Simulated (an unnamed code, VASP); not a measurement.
## One calculation of SnBi3O, two programs

```
CELL_PARAMETERS angstrom
6.69473 0.00000 0.00000
-3.34737 5.79781 0.00000
0.00000 0.00000 3.95459
ATOMIC_POSITIONS crystal
Sn 0.00000 0.00000 0.50000
Bi 0.49941 0.00000 0.50000
Bi 0.00000 0.49941 0.50000
Bi 0.50059 0.50059 0.50000
O 0.00000 0.00000 0.00000
```

Alike in both runs: functional PBE; k mesh 6 × 6 × 4; occupations gaussian, width 0.1 eV; no spin polarisation.

The unnamed code relaxed the structure, and its values are those at the end. VASP's run is a single point on that final structure, the one shown.

|  | VASP | unnamed code |
| --- | --- | --- |
| version | VASP 6.6.1 | unnamed code |
| potentials or method | VASP PAW PBE potentials, release 64 (Sn_d, Bi_d, O) | scalar-relativistic, plane waves, PAW |
| plane-wave cutoff (eV) | 520 | 420 |
| valence electrons in the cell | 65 | 65 |

```csv
,VASP,unnamed code,unnamed code less VASP
gap on the k mesh at the Fermi level (eV),none,none,-
pressure (GPa),0.1,0.1,-0.01
```

A gap of «none» marks a metal or a gap that the smearing closes. With one functional, cell and mesh, what is left measures potentials, basis and numerics.

The k mesh is coarse, so the values compare programs but aren't converged. Neither program's run includes spin-orbit coupling.

Time and hardware:

|  | unnamed code | VASP |
| --- | --- | --- |
| wall time | 209 s | not given |
| run on | 1 thread | 1 core |
| processor | Arm Neoverse V2 | virtual AMD Turin |
| launch command | `dft run input.yaml --threads 1 --pin off --max-ram 2560MiB --backend cpu --events-out ev --progress --plain --runs-dir out` | `mpirun -np 1 vasp_std > vasp.out` |

Each time is that of a single run on a shared host, so it is rough. The unnamed code's time covers its whole relaxation, of 18 steps. The unnamed code was a development build. These times show the scale of the cost.
